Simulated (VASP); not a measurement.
# SmZn3I2 (P4/mmm) in VASP: relaxation of cell and atoms with PBE

Aim: the relaxation of cell and atoms of SmZn3I2 with PBE.

Everything below comes from runs of VASP 6.6.1. Logs are shortened: lines on timing, memory, paths and dates and some standing lists are left out, and cuts for length are marked.

## Step 1: The cell of the first run

Symmetry: P4/mmm, No. 123, tetragonal system. The conventional cell has a = 3.822 Å, b = 3.822 Å, c = 12.777 Å, α = 90.00°, β = 90.00°, γ = 90.00°. Within 5.0 Å of Sm (site symmetry 4/mmm) lie 4 Sm at 3.82 Å and 8 Zn at 3.85 Å and 2 I at 4.44 Å. Zn (site symmetry 4/mmm) has 8 I at 3.33 Å and 6 Zn at 3.65 to 3.82 Å within 4.4 Å. Zn (site symmetry 4mm) has 4 I at 3.19 Å and 5 Zn at 3.65 to 3.82 Å and 4 Sm at 3.85 Å within 4.2 Å. Within 4.2 Å of I (site symmetry 4mm) lie 8 Zn at 3.19 to 3.33 Å and 5 I at 3.82 to 3.90 Å.

The cell was generated, and may not be a known phase.

## Step 2: Relaxation of cell and atoms, PBE

INCAR

```
SYSTEM = SmZn3I2
PREC = Accurate
ENCUT = 500
EDIFF = 1E-7
ISMEAR = 0
SIGMA = 0.2
LREAL = .FALSE.
LASPH = .TRUE.
NELM = 200
ALGO = Normal
ISIF = 3
LWAVE = .FALSE.
LCHARG = .FALSE.
GGA = PE
IBRION = 2
NSW = 36
EDIFFG = -0.08
GGA_COMPAT = .FALSE.
NELMIN = 4
LMAXMIX = 6
```

KPOINTS

```
Automatic mesh
0
G
  4 4 2
  0 0 0
```

POSCAR

```
SmZn3I2
1.0
    3.8221131000      0.0000000000      0.0000000000
    0.0000000000      3.8221131000      0.0000000000
    0.0000000000      0.0000000000     12.7765884300
Sm Zn I
1 3 2
Direct
    0.5000000000      0.5000000000      0.5000000000
    0.0000000000      0.0000000000      0.0000000000
    0.0000000000      0.0000000000      0.7145522800
    0.0000000000      0.0000000000      0.2854477200
    0.5000000000      0.5000000000      0.8473602500
    0.5000000000      0.5000000000      0.1526397500
```

Potentials or basis: VASP PAW PBE potentials, release 64 (Sm_3, Zn, I), 4f in core.

Command:

```
$ cat potpaw_PBE.64/Sm_3/POTCAR potpaw_PBE.64/Zn/POTCAR potpaw_PBE.64/I/POTCAR > POTCAR
$ mpirun -np 1 vasp_std > vasp.out
```

OUTCAR:

```text
SYSTEM = SmZn3I2
   PREC = Accurate
   ENCUT = 500
   EDIFF = 1E-7
   ISMEAR = 0
   LREAL = .FALSE.
   LASPH = .TRUE.
   NELM = 200
   ISIF = 3
   GGA = PE
   IBRION = 2
   NSW = 36
   EDIFFG = -0.08
   NELMIN = 4

 ion  position               nearest neighbor table
   1  0.500  0.500  0.500-
   2  0.000  0.000  0.000-
   3  0.000  0.000  0.715-   5 3.19   5 3.19   5 3.19   5 3.19
   4  0.000  0.000  0.285-   6 3.19   6 3.19   6 3.19   6 3.19
   5  0.500  0.500  0.847-   3 3.19   3 3.19   3 3.19   3 3.19
   6  0.500  0.500  0.153-   4 3.19   4 3.19   4 3.19   4 3.19

  LATTYP: Found a simple tetragonal cell.
 ALAT       =     3.8221131000
 C/A-ratio  =     3.3428075245

  Lattice vectors:

 A1 = (   3.8221131000,   0.0000000000,   0.0000000000)
 A2 = (   0.0000000000,   3.8221131000,   0.0000000000)
 A3 = (   0.0000000000,   0.0000000000,  12.7765884300)

Analysis of symmetry for initial positions (statically):
=====================================================================
 Subroutine PRICEL returns:
 Original cell was already a primitive cell.

 Routine SETGRP: Setting up the symmetry group for a
 simple tetragonal supercell.

 Subroutine GETGRP returns: Found 16 space group operations
 (whereof 16 operations were pure point group operations)
 out of a pool of 16 trial point group operations.

The static configuration has the point symmetry D_4h.

Analysis of symmetry for dynamics (positions and initial velocities):
=====================================================================
 Subroutine PRICEL returns:
 Original cell was already a primitive cell.

 Routine SETGRP: Setting up the symmetry group for a
 simple tetragonal supercell.

 Subroutine GETGRP returns: Found 16 space group operations
 (whereof 16 operations were pure point group operations)
 out of a pool of 16 trial point group operations.

The dynamic configuration has the point symmetry D_4h.

 Subroutine INISYM returns: Found 16 space group operations
 (whereof 16 operations are pure point group operations),
 and found     1 'primitive' translations

----------------------------------------------------------------------------------------

                                     Primitive cell

  volume of cell :     186.6474

  direct lattice vectors                    reciprocal lattice vectors
     3.822113100  0.000000000  0.000000000     0.261635377  0.000000000  0.000000000
     0.000000000  3.822113100  0.000000000     0.000000000  0.261635377  0.000000000
     0.000000000  0.000000000 12.776588430     0.000000000  0.000000000  0.078268155

  length of vectors
     3.822113100  3.822113100 12.776588430     0.261635377  0.261635377  0.078268155

  position of ions in fractional coordinates (direct lattice)
     0.500000000  0.500000000  0.500000000
     0.000000000  0.000000000  0.000000000
     0.000000000  0.000000000  0.714552280
     0.000000000  0.000000000  0.285447720
     0.500000000  0.500000000  0.847360250
     0.500000000  0.500000000  0.152639750

  ion indices of the primitive-cell ions
   primitive index   ion index
                 1           1
                 2           2
                 3           3
                 4           4
                 5           5
                 6           6

----------------------------------------------------------------------------------------

 KPOINTS: Automatic mesh

Automatic generation of k-mesh.
 Grid dimensions read from file:
 generate k-points for:    4    4    2

 Generating k-lattice:

  Cartesian coordinates                     Fractional coordinates (reciprocal lattice)
     0.065408844  0.000000000  0.000000000     0.250000000  0.000000000  0.000000000
     0.000000000  0.065408844  0.000000000     0.000000000  0.250000000  0.000000000
     0.000000000  0.000000000  0.039134077     0.000000000  0.000000000  0.500000000

  Length of vectors
     0.065408844  0.065408844  0.039134077

  Shift w.r.t. Gamma in fractional coordinates (k-lattice)
     0.000000000  0.000000000  0.000000000

 Subroutine IBZKPT returns following result:
 ===========================================

 Found     12 irreducible k-points:

 Following reciprocal coordinates:
            Coordinates               Weight
  0.000000  0.000000  0.000000      1.000000
  0.250000  0.000000  0.000000      4.000000
  0.500000  0.000000  0.000000      2.000000
  0.250000  0.250000  0.000000      4.000000
  0.500000  0.250000  0.000000      4.000000
  0.500000  0.500000  0.000000      1.000000
  0.000000  0.000000  0.500000      1.000000
  0.250000  0.000000  0.500000      4.000000
  0.500000  0.000000  0.500000      2.000000
  0.250000  0.250000  0.500000      4.000000
  0.500000  0.250000  0.500000      4.000000
  0.500000  0.500000  0.500000      1.000000
   k-points           NKPTS =     12   k-points in BZ     NKDIM =     12   number of bands    NBANDS=     36
   number of dos      NEDOS =    301   number of ions     NIONS =      6
   total plane-waves  NPLWV =  75264
   dimension x,y,z NGX =    28 NGY =   28 NGZ =   96
   dimension x,y,z NGXF=    56 NGYF=   56 NGZF=  192
   ions per type =               1   3   2
   NGX,Y,Z   is equivalent  to a cutoff of  12.18, 12.18, 12.49 a.u.
   NGXF,Y,Z  is equivalent  to a cutoff of  24.36, 24.36, 24.98 a.u.
 SYSTEM =  SmZn3I2
   PREC   = accura    normal or accurate (medium, high low for compatibility)
   ISTART =      0    job   : 0-new  1-cont  2-samecut
   ICHARG =      2    charge: 1-file 2-atom 10-const
   ISPIN  =      1    spin polarized calculation?
   LNONCOLLINEAR =      F non collinear calculations
   LSORBIT =      F    spin-orbit coupling
   LASPH  =      T    aspherical Exc in radial PAW
   ENCUT  =  500.0 eV  36.75 Ry    6.06 a.u.   6.97  6.97 23.29*2*pi/ulx,y,z
   NELM   =    200;   NELMIN=  4; NELMDL= -5     # of ELM steps
   EDIFF  = 0.1E-06   stopping-criterion for ELM
   LREAL  =      F    real-space projection
   EDIFFG = -.8E-01   stopping-criterion for IOM
   NSW    =     36    number of steps for IOM
   IBRION =      2    ionic relax: 0-MD 1-quasi-New 2-CG
   NFREE  =      1    steps in history (QN), initial steepest desc. (CG)
   ISIF   =      3    stress and relaxation
   ISYM   =      2    0-nonsym 1-usesym 2-fastsym
   POTIM  = 0.5000    time-step for ionic-motion
   TEBEG  =    0.0;   TEEND  =   0.0 temperature during run
   PSTRESS=    0.0 pullay stress
   NELECT =      61.0000    total number of electrons
   NUPDOWN=      -1.0000    fix difference up-down
   EMIN   =  10.00;   EMAX   =-10.00  energy-range for DOS
   EFERMI =   0.00;   METHOD = LEGACY
   ISMEAR =     0;   SIGMA  =   0.20  broadening in eV -4-tet -1-fermi 0-gaus
   EFERMI_NEDOS =   21; number of points for ismear=-14 and -15
   IALGO  =     38    algorithm
   IMIX   =      4    mixing-type and parameters
     AMIX     =   0.40;   BMIX     =  1.00
     AMIX_MAG =   1.60;   BMIX_MAG =  1.00
  volume/ion in A,a.u.               =      31.11       209.93
  Fermi-wavevector in a.u.,A,eV,Ry     =   1.127658  2.130965 17.301343  1.271613
  Thomas-Fermi vector in A             =   2.264345
   LORBIT       =      0    0 simple, 1 ext, 2 COOP (PROOUT), +10 PAW based schemes
   GGA     = PE    functional components
   LHFCALC =     F    Hartree Fock is set to
   AEXX    =    0.0000 exact exchange contribution
   IVDW    =     0    specifies the selected vdW correction
   LEPSILON=     F    determine dielectric tensor
   LRPA    =     F    only Hartree local field effects (RPA)
 conjugate gradient relaxation of ions
 non-spin polarized calculation
 Gauss-broadening in eV      SIGMA  =   0.20
  energy-cutoff  :      500.00
  volume of cell :      186.65
 maximum number of plane-waves:      4764
 NGX is ok and might be reduce to    28
   NGX = 13   NGY = 13   NGZ = 47

--------------------------------------- Ionic step        1  -------------------------------------------

 number of electron      60.9999988 magnetization

 Free energy of the ion-electron system (eV)
  ---------------------------------------------------
  ext. energy  EPLUGINS =         0.00000000
  ---------------------------------------------------
  free energy    TOTEN  =        -9.83820031 eV

  energy without entropy =       -9.77410997  energy(sigma->0) =       -9.80615514

------------------------ aborting loop because EDIFF is reached ----------------------------------------

  FORCE on cell =-STRESS in cart. coord.  units (eV):
  Direction    XX          YY          ZZ          XY          YZ          ZX
  --------------------------------------------------------------------------------------
  -------------------------------------------------------------------------------------
  Total       -2.1706409     -2.1706409     -5.4023755      0.0000000      0.0000000      0.0000000
  in kB      -18.6327340    -18.6327340    -46.3738740      0.0000000      0.0000000      0.0000000
  external PRESSURE =     -27.8797807 kB  Pullay stress =       0.0000000 kB
[... 101 lines left out ...]
  FREE ENERGIE OF THE ION-ELECTRON SYSTEM (eV)
  ---------------------------------------------------
  free  energy   TOTEN  =       -10.3795015853 eV

  energy  without entropy=      -10.3312905728  energy(sigma->0) =      -10.35539608

 E-fermi :   5.4599     XC(G=0): -10.4310

 val. band max:        5.4558455024   @ k =   0.5000   0.5000   0.0000
 cond. band min:       5.5746764356   @ k =   0.2500   0.0000   0.5000
 fundamental gap:      0.1188309332
 Fermi energy:         5.4598939283

 k-point     1 :       0.0000    0.0000    0.0000
  band No.  band energies     occupation
      1     -35.2443      2.00000
      2     -17.2581      2.00000
      3     -14.5445      2.00000
      4     -14.5445      2.00000
      5      -9.7043      2.00000
      6      -7.4996      2.00000
[... 457 lines left out ...]
     35       7.4534      0.00000
     36       9.8550      0.00000

 E-fermi :   4.9699     XC(G=0): -10.1565

 val. band max:        4.9559902300   @ k =   0.5000   0.2500   0.0000
 cond. band min:       5.0782983575   @ k =   0.5000   0.0000   0.0000
 fundamental gap:      0.1223081275
 Fermi energy:         4.9698520640

 k-point     1 :       0.0000    0.0000    0.0000
  band No.  band energies     occupation
      1     -36.6824      2.00000
      2     -16.2425      2.00000
      3     -15.9627      2.00000
      4     -15.9627      2.00000
      5      -9.8076      2.00000
      6      -9.1770      2.00000
[... 457 lines left out ...]
     35       6.5828      0.00000
     36       8.3744      0.00000

[... ionic steps 4 to 30 ...]

--------------------------------------- Ionic step       31  -------------------------------------------

 number of electron      61.0000012 magnetization

------------------------ aborting loop because EDIFF is reached ----------------------------------------

  FORCE on cell =-STRESS in cart. coord.  units (eV):
  Direction    XX          YY          ZZ          XY          YZ          ZX
  --------------------------------------------------------------------------------------
  -------------------------------------------------------------------------------------
  Total        0.6936704      0.6936704      0.1814106      0.0000000     -0.0000000      0.0000000
  in kB        6.0543661      6.0543661      1.5833547      0.0000000     -0.0000000      0.0000000
  external PRESSURE =       4.5640289 kB  Pullay stress =       0.0000000 kB
[... 65 lines left out ...]
  energy  without entropy=      -11.7307570867  energy(sigma->0) =      -11.75060544

--------------------------------------- Ionic step       33  -------------------------------------------

 number of electron      60.9999933 magnetization

 Free energy of the ion-electron system (eV)
  ---------------------------------------------------
  ext. energy  EPLUGINS =         0.00000000
  ---------------------------------------------------
  free energy    TOTEN  =       -11.78011544 eV

  energy without entropy =      -11.73853661  energy(sigma->0) =      -11.75932603

 E-fermi :   2.5894     XC(G=0):  -8.8415

 val. band max:        2.4861946788   @ k =   0.2500   0.0000   0.0000
 cond. band min:       2.8033373704   @ k =   0.5000   0.2500   0.0000
 fundamental gap:      0.3171426917
 Fermi energy:         2.5893503370

 k-point     1 :       0.0000    0.0000    0.0000
  band No.  band energies     occupation
      1     -38.9853      2.00000
      2     -18.4619      2.00000
      3     -18.2403      2.00000
      4     -18.2403      2.00000
      5     -10.9771      2.00000
      6     -10.9017      2.00000
[... 490 lines left out ...]
  FREE ENERGIE OF THE ION-ELECTRON SYSTEM (eV)
  ---------------------------------------------------
  free  energy   TOTEN  =       -11.7801154422 eV

  energy  without entropy=      -11.7385366131  energy(sigma->0) =      -11.75932603

 reached required accuracy - stopping structural energy minimisation
```

Wall time 21 min (1 thread of Intel Xeon 6975P-C (Granite Rapids), shared host); peak memory 0.32 GiB.

What came out:

```yaml
Free_energy: -11.7801 eV
Relaxed_volume: 31.09 Å³/atom
Relaxed_cell: a = 3.834 Å, b = 3.834 Å, c = 12.692 Å, α = 90.00°, β = 90.00°, γ = 90.00°
Space_group_after_relaxing_to_0.1_Å: P4/mmm (No. 123)
Pressure_after_relaxing: 0.1 GPa
Largest_force_after_relaxing: 0.070 eV/Å
Band_gap_on_the_k_mesh: zero (an odd number of electrons rules out a gap without spin polarisation)
```

Forces in eV/Å, atoms in the order of the input:
```
Sm   0.000  0.000  0.000
Zn   0.000  0.000  0.000
Zn   0.000  0.000  0.070
Zn   0.000  0.000 -0.070
I    0.000  0.000 -0.024
I    0.000  0.000  0.024
```

Final structure:
```cif
data_structure
_symmetry_space_group_name_H-M 'P 1'
_symmetry_Int_Tables_number 1
_cell_length_a 3.8339
_cell_length_b 3.8339
_cell_length_c 12.6925
_cell_angle_alpha 90.000
_cell_angle_beta 90.000
_cell_angle_gamma 90.000
_cell_volume 186.56
loop_
_atom_site_label
_atom_site_type_symbol
_atom_site_fract_x
_atom_site_fract_y
_atom_site_fract_z
_atom_site_occupancy
Sm1 Sm 0.50000 0.50000 0.50000 1
Zn1 Zn 0.00000 0.00000 0.00000 1
Zn2 Zn 0.00000 0.00000 0.63811 1
Zn3 Zn 0.00000 0.00000 0.36189 1
I1 I 0.50000 0.50000 0.75951 1
I2 I 0.50000 0.50000 0.24049 1
```

Caveat: the k points lie up to 0.41 Å⁻¹ apart in the final cell, too coarse for converged energies and pressures of a metal; spin-orbit coupling is left out, which moves the levels of the heavy elements; the 4f electrons are frozen in the core, so they carry no moment and show no levels; the run has no spin polarisation; the relaxation stopped at a loose force limit of 0.08 eV/Å, so its end isn't a converged minimum.

The gap in the log of VASP goes by the Fermi energy; the results here count the filled bands.